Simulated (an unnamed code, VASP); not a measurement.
**Two plane-wave programs on CO2**

```
C O
1.0
     2.57046   -2.28510    0.00000
     2.57046    2.28510    0.00000
     0.00000    0.00000    6.38396
C O
2 4
Direct
  0.00000 0.00000 0.00000
  0.50000 0.50000 0.50000
  0.84478 0.15522 0.89472
  0.15522 0.84478 0.10528
  0.65522 0.34478 0.39472
  0.34478 0.65522 0.60528
```

Alike in both runs: task single point; functional PBE; k mesh 6 × 6 × 4; occupations gaussian, width 0.02 eV; no spin polarisation.

|  | VASP | unnamed code |
| --- | --- | --- |
| version | VASP 6.6.1 | unnamed code |
| potentials or method | VASP PAW PBE potentials, release 64 (C, O) | scalar-relativistic, plane waves, PAW |
| plane-wave cutoff (eV) | 520 | 420 |
| valence electrons in the cell | 32 | 32 |

|  | VASP | unnamed code | unnamed code less VASP |
| --- | --- | --- | --- |
| gap on the k mesh at the Fermi level (eV) | 8.27 | 8.26 | -0.004 |
| least direct gap on the mesh (eV) | 8.72 | 8.71 | -0.002 |
| pressure (GPa) | 115.9 | 110.9 | -5.02 |
| traceless stress, the component that is largest in VASP (GPa) | -114.38 | -108.88 | +5.493 |
| rms of the force components (eV/Å) | 19.383 | 18.422 | -0.9609 |

Atom by atom the forces differ by 0.961 eV/Å (rms over components). Both programs put the cell under a high pressure, so it lies far from rest at this level.

Noted on VASP's run: the standard files for N, O and F lose accuracy on very short bonds; the cell as given lies far from equilibrium.
